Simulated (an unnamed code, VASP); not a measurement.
One calculation of Zr12H, two programs

```
Zr H
1.0
     6.46000    0.00000    0.00000
    -4.84500    8.39179    0.00000
     0.00000    0.00000    5.14539
Zr H
12 1
Direct
  0.00316 0.99785 0.00425
  0.17298 0.22458 0.50652
  0.00311 0.33825 0.00280
  0.16857 0.55766 0.50256
  0.00185 0.66871 0.99764
  0.16433 0.88686 0.49975
  0.49398 0.99815 0.99471
  0.66377 0.22483 0.49663
  0.50270 0.33586 0.00138
  0.66506 0.55402 0.50311
  0.49831 0.66505 0.99780
  0.66386 0.88444 0.49776
  0.83318 0.11131 0.25025
```

Alike in both runs: functional PBE; k mesh 3 × 2 × 3; occupations gaussian, width 0.1 eV; no spin polarisation.

The unnamed code relaxed the structure, and its values are those at the end. VASP's run is a single point on that final structure, the one shown.

|  | VASP | unnamed code |
| --- | --- | --- |
| version | VASP 6.6.1 | unnamed code |
| potentials or method | VASP PAW PBE potentials, release 64 (Zr_sv, H) | scalar-relativistic, plane waves, PAW |
| plane-wave cutoff (eV) | 520 | 420 |
| valence electrons in the cell | 145 | 145 |

```csv
,VASP,unnamed code,unnamed code less VASP
rms of the force components (eV/Å),0.005,0.004,-0.0003
```

The k mesh is coarse, so the values compare programs but aren't converged.

Time and hardware:

- unnamed code: 26 s of wall time on 4 threads of an AMD EPYC 7R13 (Zen 3), started by `dft run input.yaml --threads 4 --pin off --max-ram 10240MiB --backend cpu --events-out ev --progress --plain --runs-dir out`.

Each time is that of a single run on a host shared with other jobs, which can slow it. The unnamed code's time covers its whole relaxation, of 6 steps. The unnamed code was a development build.
